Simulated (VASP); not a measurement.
# SiO2 (P-3m1) in VASP: notebook

The runs below take SiO2 through single point, relaxation of cell and atoms, with PBE+D3(BJ).

Program: VASP 6.6.1. These are calculated values, not measurements. Logs are shortened: lines on timing, memory, paths and dates and some standing lists are left out, and cuts for length are marked.

## Step 1: The cell of the first run

It takes space group P-3m1 (No. 164, trigonal). The conventional cell has a = 2.686 Å, b = 2.686 Å, c = 4.586 Å, α = 90.00°, β = 90.00°, γ = 120.00°. Within 2.4 Å of Si (site symmetry -3m) lie 6 O at 1.80 Å. Within 2.4 Å of O (site symmetry 3m) lie 3 Si at 1.80 Å and 3 O at 2.40 Å.

## Step 2: Single point, PBE+D3(BJ)

Input file INCAR:

```
PREC     = Accurate       # precision mode
ENCUT    = 600            # plane-wave cutoff, eV
EDIFF    = 1E-6           # SCF threshold, eV
ISMEAR   = 0              # smearing method
SIGMA    = 0.1            # smearing width, eV
LREAL    = False          # projectors in reciprocal space
LASPH    = True           # aspherical terms in the spheres
NELM     = 120            # most SCF steps
ALGO     = Normal         # electronic algorithm
ISIF     = 2              # what is computed and relaxed
LWAVE    = False          # write WAVECAR
LCHARG   = False          # write CHGCAR
GGA      = PE             # functional
IVDW     = 12             # dispersion correction
NBANDS   = 15             # bands
GGA_COMPAT= False
```

Input file KPOINTS:

```
Automatic mesh
0
Gamma
  6 6 4
```

Input file POSCAR:

```
SiO2
1.0
    2.6864178247      0.0000000000      0.0000000000
   -1.3432089124      2.3265060814      0.0000000000
    0.0000000000      0.0000000000      4.5862574355
Si O
1 2
Direct
    0.0000000000      0.0000000000      0.0000000000
    0.3333333333      0.6666666667      0.8003724373
    0.6666666667      0.3333333333      0.1996275627
```

Potentials or basis: VASP PAW PBE potentials, release 64 (Si, O).

Launch:

```console
$ cat potpaw_PBE.64/Si/POTCAR potpaw_PBE.64/O/POTCAR > POTCAR
$ mpirun -np 1 vasp_std > vasp.out
```

OUTCAR:

```text
PREC = Accurate
   ENCUT = 600
   EDIFF = 1E-6
   ISMEAR = 0
   LREAL = False
   LASPH = True
   NELM = 120
   ISIF = 2
   GGA = PE
   IVDW = 12
 IVDW          = 12

 ion  position               nearest neighbor table
   1  0.000  0.000  0.000-   2 1.80   3 1.80   3 1.80   2 1.80   3 1.80   2 1.80
   2  0.333  0.667  0.800-   1 1.80   1 1.80   1 1.80
   3  0.667  0.333  0.200-   1 1.80   1 1.80   1 1.80

  LATTYP: Found a hexagonal cell.
 ALAT       =     2.6864178247
 C/A-ratio  =     1.7072018334

  Lattice vectors:

 A1 = (   2.6864178247,   0.0000000000,   0.0000000000)
 A2 = (  -1.3432089124,   2.3265060814,   0.0000000000)
 A3 = (   0.0000000000,   0.0000000000,   4.5862574355)

Analysis of symmetry for initial positions (statically):
=====================================================================
 Subroutine PRICEL returns:
 Original cell was already a primitive cell.

 Routine SETGRP: Setting up the symmetry group for a
 hexagonal supercell.

 Subroutine GETGRP returns: Found 12 space group operations
 (whereof 12 operations were pure point group operations)
 out of a pool of 24 trial point group operations.

The static configuration has the point symmetry D_3d.

Analysis of symmetry for dynamics (positions and initial velocities):
=====================================================================
 Subroutine PRICEL returns:
 Original cell was already a primitive cell.

 Routine SETGRP: Setting up the symmetry group for a
 hexagonal supercell.

 Subroutine GETGRP returns: Found 12 space group operations
 (whereof 12 operations were pure point group operations)
 out of a pool of 24 trial point group operations.

The dynamic configuration has the point symmetry D_3d.

 Subroutine INISYM returns: Found 12 space group operations
 (whereof 12 operations are pure point group operations),
 and found     1 'primitive' translations

----------------------------------------------------------------------------------------

                                     Primitive cell

  volume of cell :      28.6640

  direct lattice vectors                    reciprocal lattice vectors
     2.686417825  0.000000000  0.000000000     0.372242914  0.214914547  0.000000000
    -1.343208912  2.326506081  0.000000000     0.000000000  0.429829094  0.000000000
     0.000000000  0.000000000  4.586257436     0.000000000  0.000000000  0.218042710

  length of vectors
[... 93 lines left out ...]
   PSTRESS=    0.0 pullay stress
   NELECT =      16.0000    total number of electrons
   NUPDOWN=      -1.0000    fix difference up-down
   EMIN   =  10.00;   EMAX   =-10.00  energy-range for DOS
   EFERMI =   0.00;   METHOD = LEGACY
   ISMEAR =     0;   SIGMA  =   0.10  broadening in eV -4-tet -1-fermi 0-gaus
   EFERMI_NEDOS =   21; number of points for ismear=-14 and -15
   IALGO  =     38    algorithm
   IMIX   =      4    mixing-type and parameters
     AMIX     =   0.40;   BMIX     =  1.00
     AMIX_MAG =   1.60;   BMIX_MAG =  1.00
  volume/ion in A,a.u.               =       9.55        64.48
  Fermi-wavevector in a.u.,A,eV,Ry     =   1.347936  2.547231 24.720871  1.816933
  Thomas-Fermi vector in A             =   2.475646
   LORBIT       =      0    0 simple, 1 ext, 2 COOP (PROOUT), +10 PAW based schemes
   GGA     = PE    functional components
   LHFCALC =     F    Hartree Fock is set to
   AEXX    =    0.0000 exact exchange contribution
   IVDW    =    12    specifies the selected vdW correction
   LEPSILON=     F    determine dielectric tensor
   LRPA    =     F    only Hartree local field effects (RPA)
 non-spin polarized calculation
 Gauss-broadening in eV      SIGMA  =   0.10
  energy-cutoff  :      600.00
  volume of cell :       28.66
 maximum number of plane-waves:       990
 NGX is ok and might be reduce to    24

 number of electron      15.9999995 magnetization

 Free energy of the ion-electron system (eV)
  ---------------------------------------------------
  ext. energy  EPLUGINS =         0.00000000
  ---------------------------------------------------
  free energy    TOTEN  =       -22.72936610 eV

  energy without entropy =      -22.72936610  energy(sigma->0) =      -22.72936610

 E-fermi :   4.6406     XC(G=0): -10.7708

 val. band max:        4.2042949493   @ k =   0.1667   0.0000   0.0000
 cond. band min:      10.3265726135   @ k =   0.0000   0.0000   0.0000
 fundamental gap:      6.1222776642
 Fermi energy:         4.6405929372

 k-point     1 :       0.0000    0.0000    0.0000
  band No.  band energies     occupation
      1     -17.3229      2.00000
      2     -13.4166      2.00000
      3      -1.1824      2.00000
      4       1.8635      2.00000
      5       1.8635      2.00000
      6       2.9628      2.00000
      7       2.9628      2.00000
      8       3.9506      2.00000
      9      10.3266      0.00000
     10      12.3883      0.00000
     11      17.3999      0.00000
     12      17.3999      0.00000
     13      18.0436      0.00000
     14      20.7793      0.00000
[... 401 lines left out ...]
      2     -13.6664      2.00000
      3      -3.8510      2.00000
      4      -1.8443      2.00000
      5      -1.8443      2.00000
      6      -0.2377      2.00000
      7       3.3947      2.00000
      8       3.3947      2.00000
      9      14.5993      0.00000
     10      17.4237      0.00000
     11      17.6547      0.00000
     12      17.6547      0.00000
     13      20.0605      0.00000
     14      20.0605      0.00000
     15      20.2558      0.00000

------------------------ aborting loop because EDIFF is reached ----------------------------------------

 Edisp (eV)   -0.56221

 E8    (eV) :    -0.1885

  FORCE on cell =-STRESS in cart. coord.  units (eV):
  Direction    XX          YY          ZZ          XY          YZ          ZX
  --------------------------------------------------------------------------------------
  -------------------------------------------------------------------------------------
  Total       0.09678     0.09678    -0.05510    -0.00000     0.00000     0.00000
  in kB       5.40960     5.40960    -3.08002    -0.00000     0.00000     0.00000
  external pressure =        2.58 kB  Pullay stress =        0.00 kB

 VOLUME and BASIS-vectors are now :
 -----------------------------------------------------------------------------
  energy-cutoff  :      600.00
  volume of cell :       28.66
      direct lattice vectors                 reciprocal lattice vectors
     2.686417825  0.000000000  0.000000000     0.372242914  0.214914547  0.000000000
    -1.343208912  2.326506081  0.000000000     0.000000000  0.429829094  0.000000000
     0.000000000  0.000000000  4.586257436     0.000000000  0.000000000  0.218042710

 POSITION                                       TOTAL-FORCE (eV/Angst)
 -----------------------------------------------------------------------------------
      0.00000      0.00000      0.00000        -0.000000      0.000000      0.000000
     -0.00000      1.55100      3.67071        -0.000000     -0.000000     -0.006349
      1.34321      0.77550      0.91554         0.000000      0.000000      0.006349
 -----------------------------------------------------------------------------------
    total drift:                                0.000000     -0.000000      0.000000

  FREE ENERGIE OF THE ION-ELECTRON SYSTEM (eV)
  ---------------------------------------------------
  free  energy   TOTEN  =       -23.2915757978 eV

  energy  without entropy=      -23.2915757978  energy(sigma->0) =      -23.29157580
```

OSZICAR:

```text
N       E                     dE             d eps       ncg     rms          rms(c)
DAV:   1     0.633976838086E+02    0.63398E+02   -0.91232E+03   720   0.110E+03
DAV:   2    -0.218165662578E+02   -0.85214E+02   -0.78930E+02   967   0.239E+02
DAV:   3    -0.248209819424E+02   -0.30044E+01   -0.29961E+01   874   0.432E+01
DAV:   4    -0.248378824627E+02   -0.16901E-01   -0.16899E-01   860   0.371E+00
DAV:   5    -0.248380285357E+02   -0.14607E-03   -0.14607E-03   811   0.332E-01    0.117E+01
DAV:   6    -0.227169975704E+02    0.21210E+01   -0.42934E+00   776   0.196E+01    0.533E+00
DAV:   7    -0.227241029262E+02   -0.71054E-02   -0.25465E-01   818   0.398E+00    0.213E+00
DAV:   8    -0.227265683674E+02   -0.24654E-02   -0.10630E-02   846   0.121E+00    0.662E-01
DAV:   9    -0.227291589934E+02   -0.25906E-02   -0.46233E-03   748   0.681E-01    0.197E-01
DAV:  10    -0.227293637792E+02   -0.20479E-03   -0.30276E-04   762   0.153E-01    0.330E-02
DAV:  11    -0.227293648699E+02   -0.10906E-05   -0.42185E-05   790   0.717E-02    0.110E-02
DAV:  12    -0.227293658927E+02   -0.10228E-05   -0.46965E-06   832   0.204E-02    0.279E-03
DAV:  13    -0.227293661034E+02   -0.21074E-06   -0.32230E-07   556   0.491E-03
   1 F= -.23291576E+02 E0= -.23291576E+02  d E =-.127104E-10
```

stdout:

```text
POSCAR found type information on POSCAR SiO
 POSCAR found :  2 types and       3 ions
 scaLAPACK will be used
 LDA part: xc-table for (Slater+PW92), standard interpolation
 POSCAR, INCAR and KPOINTS ok, starting setup
 FFT: planning ... GRIDC
 FFT: planning ... GRID_SOFT
 FFT: planning ... GRID
 WAVECAR not read
 entering main loop
```

It took 10 s on 1 thread of Intel Xeon 8481C, shared host; peak memory 0.16 GiB.

Results:

```yaml
Free_energy: -23.2916 eV
Pressure: 0.3 GPa
Largest_force: 0.006 eV/Å
Band_gap_on_the_k_mesh: 6.12 eV (least direct gap 6.38 eV)
Dispersion_energy_per_atom: -0.187 eV
```

Forces on the atoms (eV/Å):
```
Si   0.000  0.000  0.000
O    0.000  0.000 -0.006
O    0.000  0.000  0.006
```

Levels at points of the mesh, in eV from the valence-band top:
```tsv
k point	band 4	band 5	band 6	band 7	band 8	band 9	band 10	band 11	band 12	band 13
(0.00, 0.00, 0.00)	-2.34	-2.34	-1.24	-1.24	-0.25	6.12	8.18	13.20	13.20	13.84
(0.50, 0.00, 0.00)	-6.39	-4.13	-2.30	-1.64	-1.21	7.70	10.24	12.28	14.57	15.12
(0.00, 0.00, 0.50)	-2.32	-2.32	-1.62	-1.26	-1.26	7.09	8.18	12.85	13.13	13.13
(0.50, 0.00, 0.50)	-6.65	-4.08	-1.74	-1.73	-1.23	7.82	9.95	12.69	15.12	15.53
```

Caveat: the k points lie up to 0.45 Å⁻¹ apart. A k mesh can miss the band edges.

## Step 3: Relaxation of cell and atoms, PBE+D3(BJ)

This run uses another cell than the first one, of 9.10 Å³/atom.

Input file INCAR:

```
ALGO = Normal
EDIFF = 1E-7
EDIFFG = -0.04
ENCUT = 600
GGA = PE
GGA_COMPAT = False
IBRION = 2
ISIF = 3
ISMEAR = 0
IVDW = 12
LASPH = True
LCHARG = False
LREAL = False
LWAVE = False
NELM = 120
NELMIN = 4
NSW = 90
PREC = Accurate
SIGMA = 0.1
```

Input file KPOINTS:

```
k-points
0
Gamma
  6 6 4
```

Input file POSCAR:

```
SiO2
1.0
    2.6312005000      0.0000000000      0.0000000000
   -1.3156002500      2.2786864800      0.0000000000
    0.0000000000      0.0000000000      4.5519840000
Si O
1 2
Direct
    0.0000000000      0.0000000000      0.0000000000
    0.3333333300      0.6666666700      0.7619093900
    0.6666666700      0.3333333300      0.2380906100
```

Potentials or basis: VASP PAW PBE potentials, release 64 (Si, O).

Launch:

```console
$ cat potpaw_PBE.64/Si/POTCAR potpaw_PBE.64/O/POTCAR > POTCAR
$ mpirun -np 1 vasp_std > vasp.out
```

OUTCAR:

```text
EDIFF = 1E-7
   EDIFFG = -0.04
   ENCUT = 600
   GGA = PE
   IBRION = 2
   ISIF = 3
   ISMEAR = 0
   IVDW = 12
   LASPH = True
   LREAL = False
   NELM = 120
   NELMIN = 4
   NSW = 90
   PREC = Accurate
 IVDW          = 12

 ion  position               nearest neighbor table
   1  0.000  0.000  0.000-   2 1.87   3 1.87   3 1.87   2 1.87   3 1.87   2 1.87
   2  0.333  0.667  0.762-   1 1.87   1 1.87   1 1.87
   3  0.667  0.333  0.238-   1 1.87   1 1.87   1 1.87

  LATTYP: Found a hexagonal cell.
 ALAT       =     2.6312005000
 C/A-ratio  =     1.7300027117

  Lattice vectors:

 A1 = (   2.6312005000,   0.0000000000,   0.0000000000)
 A2 = (  -1.3156002500,   2.2786864800,   0.0000000000)
 A3 = (   0.0000000000,   0.0000000000,   4.5519840000)

Analysis of symmetry for initial positions (statically):
=====================================================================
 Subroutine PRICEL returns:
 Original cell was already a primitive cell.

 Routine SETGRP: Setting up the symmetry group for a
 hexagonal supercell.

 Subroutine GETGRP returns: Found 12 space group operations
 (whereof 12 operations were pure point group operations)
 out of a pool of 24 trial point group operations.

The static configuration has the point symmetry D_3d.

[... 156 lines left out ...]

 Free energy of the ion-electron system (eV)
  ---------------------------------------------------
  ext. energy  EPLUGINS =         0.00000000
  ---------------------------------------------------
  free energy    TOTEN  =       -21.99826764 eV

  energy without entropy =      -21.99826764  energy(sigma->0) =      -21.99826764

------------------------ aborting loop because EDIFF is reached ----------------------------------------

 Edisp (eV)   -0.59572

 E8    (eV) :    -0.2004
[... 108 lines left out ...]
  FREE ENERGIE OF THE ION-ELECTRON SYSTEM (eV)
  ---------------------------------------------------
  free  energy   TOTEN  =       -23.2217803243 eV

  energy  without entropy=      -23.2217803243  energy(sigma->0) =      -23.22178032

[... ionic steps 4 to 11 ...]

--------------------------------------- Ionic step       12  -------------------------------------------

 number of electron      15.9999999 magnetization

------------------------ aborting loop because EDIFF is reached ----------------------------------------
[... 77 lines left out ...]
--------------------------------------- Ionic step       14  -------------------------------------------

 number of electron      15.9999996 magnetization

 Free energy of the ion-electron system (eV)
  ---------------------------------------------------
  ext. energy  EPLUGINS =         0.00000000
  ---------------------------------------------------
  free energy    TOTEN  =       -22.72252490 eV

  energy without entropy =      -22.72252490  energy(sigma->0) =      -22.72252490

 E-fermi :   4.8345     XC(G=0): -10.8069

 val. band max:        4.2940870563   @ k =   0.1667   0.0000   0.0000
 cond. band min:      10.3600164912   @ k =   0.0000   0.0000   0.0000
 fundamental gap:      6.0659294349
 Fermi energy:         4.8344795752

 k-point     1 :       0.0000    0.0000    0.0000
  band No.  band energies     occupation
      1     -17.2460      2.00000
      2     -13.3261      2.00000
      3      -1.1177      2.00000
      4       1.9142      2.00000
      5       1.9142      2.00000
      6       3.0174      2.00000
      7       3.0174      2.00000
      8       4.0482      2.00000
      9      10.3600      0.00000
     10      12.4254      0.00000
     11      17.4298      0.00000
     12      17.4298      0.00000
[... 377 lines left out ...]
  FREE ENERGIE OF THE ION-ELECTRON SYSTEM (eV)
  ---------------------------------------------------
  free  energy   TOTEN  =       -23.2875322640 eV

  energy  without entropy=      -23.2875322640  energy(sigma->0) =      -23.28753226

 reached required accuracy - stopping structural energy minimisation
```

Wall time 77 s (1 thread of Intel Xeon 8481C, shared host); peak memory 0.16 GiB.

Results:

```
Free energy                           : -23.2875 eV
Relaxed volume                        : 9.51 Å³/atom
Relaxed cell                          : a = 2.690 Å, b = 2.690 Å, c = 4.555 Å, α = 90.00°, β = 90.00°, γ = 120.00°
Space group after relaxing (to 0.1 Å) : P-3m1 (No. 164)
Energy gained by relaxing             : 231.2 meV/atom
Ionic steps                           : 14
Pressure after relaxing               : 0.0 GPa
Largest force after relaxing          : 0.026 eV/Å
Band gap on the k mesh                : 6.07 eV (least direct gap 6.31 eV)
Dispersion energy per atom            : -0.188 eV
```

Forces on the atoms (eV/Å):
```
Si   0.000  0.000  0.000
O    0.000  0.000 -0.026
O    0.000  0.000  0.026
```

Stress tensor (GPa, compression positive):
```
-0.03  0.00  0.00
 0.00 -0.03  0.00
 0.00  0.00  0.21
```

Step by step:
```csv
step,energy change (eV),largest force (eV/Å),pressure (GPa),volume (Å³)
1,0.0000,3.9417,-12.22,27.29
2,-0.0528,4.2584,41.38,24.49
3,-0.6278,0.4807,7.33,25.86
4,-0.6313,0.1734,9.29,25.76
5,-0.6562,0.3802,-4.83,27.37
6,-0.6666,0.3108,-0.18,26.78
7,-0.6741,0.0196,1.05,26.95
8,-0.6755,0.1760,1.91,27.06
9,-0.6804,0.1369,1.23,27.28
10,-0.6894,0.0190,-0.59,27.94
11,-0.6882,0.2107,-3.41,29.28
12,-0.6915,0.0728,-1.91,28.56
13,-0.6934,0.0531,0.60,28.54
14,-0.6935,0.0256,0.05,28.54
```

Final structure:
```xyz
3
Lattice="2.6899 0.0000 0.0000 -1.3450 2.3295 0.0000 0.0000 0.0000 4.5547" Properties=species:S:1:pos:R:3 pbc="T T T"
Si   -1.3450    2.3295    0.0000
O     0.0000    1.5530    3.6411
O     1.3450    0.7765    0.9136
```

Caveat: the k points lie up to 0.45 Å⁻¹ apart in the final cell. A k mesh can miss the band edges.

[end of part 1 of 2]
